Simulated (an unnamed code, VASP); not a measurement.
**ZnNiC6N6 in VASP and in the unnamed code**

```xyz
14
Lattice="0.0000 5.1748 5.1748 5.1748 0.0000 5.1748 5.1748 5.1748 0.0000" Properties=species:S:1:pos:R:3 pbc="T T T"
Zn    5.1748    5.1748    5.1748
Ni    0.0000    0.0000    0.0000
C     1.8767    5.1748    5.1748
C     5.1748    1.8767    5.1748
C     5.1748    5.1748    1.8767
C     8.4729    5.1748    5.1748
C     5.1748    8.4729    5.1748
C     5.1748    5.1748    8.4729
N     3.0365    5.1748    5.1748
N     5.1748    3.0365    5.1748
N     5.1748    5.1748    3.0365
N     7.3132    5.1748    5.1748
N     5.1748    7.3132    5.1748
N     5.1748    5.1748    7.3132
```

Alike in both runs: task relaxation of cell and atoms; functional PBE; k mesh 4 × 4 × 4; occupations gaussian, width 0.02 eV; no spin polarisation.

|  | VASP | unnamed code |
| --- | --- | --- |
| version | VASP 6.6.1 | unnamed code |
| potentials or method | VASP PAW PBE potentials, release 64 (Zn, Ni, C, N) | scalar-relativistic, plane waves, PAW |
| plane-wave cutoff (eV) | 600 | 420 |
| valence electrons in the cell | 76 | 84 |

|  | VASP | unnamed code | unnamed code less VASP |
| --- | --- | --- | --- |
| gap on the k mesh at the Fermi level, each at its own relaxed structure (eV) | 3.12 | 3.20 | +0.076 |
| relaxed volume (Å³/atom) | 19.86 | 19.88 | +0.020 |
| relaxed length of the cell vector where the two differ most in proportion (Å) | 7.326 | 7.329 | +0.0025 |

VASP's potentials hold 76 valence electrons a cell and the unnamed code's 84, so a difference there can come from the potentials and not from the codes. The unnamed code's warnings: xc potential rough in thin density.

Noted on VASP's run: the standard files for N, O and F lose accuracy on very short bonds.

Time and hardware:

- unnamed code: 11 s of wall time on 1 thread of an AMD EPYC 9R45 (Zen 5), started by `dft run input.yaml --threads 1 --pin off --max-ram 2560MiB --backend cpu --events-out ev --progress --plain --runs-dir out`.

Each time is that of a single run on a host shared with other jobs, which can slow it. The unnamed code's time covers its whole relaxation, of 4 steps. The unnamed code was a development build.
